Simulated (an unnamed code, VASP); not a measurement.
# Ag2ClF: VASP beside the unnamed code

```
F Cl Ag
1.0
     1.93424    1.11673    5.70640
    -1.93424    1.11673    5.70640
     0.00000   -2.23346    5.70640
F Cl Ag
1 1 2
Cartesian
  1.9342 1.1167 5.7064
  0.0000 0.0000 8.5596
  0.0000 0.0000 4.4848
  0.0000 0.0000 12.6344
```

Alike in both runs: task single point; functional PBE; k mesh 6 × 6 × 6; occupations fermi-dirac, width 0.02 eV; no spin polarisation.

|  | VASP | unnamed code |
| --- | --- | --- |
| version | VASP 6.6.1 | unnamed code |
| potentials or method | VASP PAW PBE potentials, release 64 (F, Cl, Ag) | plane waves, PAW |
| plane-wave cutoff (eV) | 520 | 420 |
| valence electrons in the cell | 36 | 52 |

The unnamed code gave:

* pressure (GPa): 0.0

Task: Which values does VASP return?

Result: Pressure (GPa): -0.2.

VASP's potentials hold 36 valence electrons a cell and the unnamed code's 52, so a difference there can come from the potentials and not from the codes.

Time and hardware:

- unnamed code: 1.4 s of wall time on 2 threads of an Arm Neoverse V2, started by `dft run input.yaml --threads 2 --pin off --max-ram 2764MiB --backend cpu --events-out ev --progress --plain --runs-dir out`.

Each time is that of a single run on a shared host, so it is rough. A time includes anything else that the run computed. The unnamed code was a development build. These times show the scale of the cost.
